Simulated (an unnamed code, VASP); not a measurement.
## FeSi2 in VASP and in the unnamed code

```
Fe Si
1.0
     2.75657    0.00000    0.00000
     0.00000    2.75657    0.00000
     0.00000    0.00000    5.25955
Fe Si
1 2
Direct
  0.00000 0.00000 0.00000
  0.50000 0.50000 0.26914
  0.50000 0.50000 0.73086
```

Change from the starting cell: equal strain along all axes, cell held, atoms relaxed: +3.0 %.

Alike in both runs: functional PBEsol; k mesh 16 × 16 × 8; occupations gaussian, width 0.1 eV; no spin polarisation.

The unnamed code relaxed the structure, and its values are those at the end. VASP's run is a single point on that final structure, the one shown.

|  | VASP | unnamed code |
| --- | --- | --- |
| version | VASP 6.6.1 | unnamed code |
| potentials or method | VASP PAW PBE potentials, release 64 (Fe_sv, Si) | scalar-relativistic, plane waves, PAW |
| plane-wave cutoff (eV) | 690 | 420 |
| valence electrons in the cell | 24 | 24 |

```csv
,VASP,unnamed code,unnamed code less VASP
gap on the k mesh at the Fermi level (eV),none,none,-
pressure (GPa),-14.4,-14.3,+0.17
rms of the force components (eV/Å),0.009,0.000,-0.0085
```

VASP's potentials were made for PBE, not for PBEsol. A gap of «none» marks a metal or a gap that the smearing closes. The unnamed code's warnings: stress scf threshold loose.
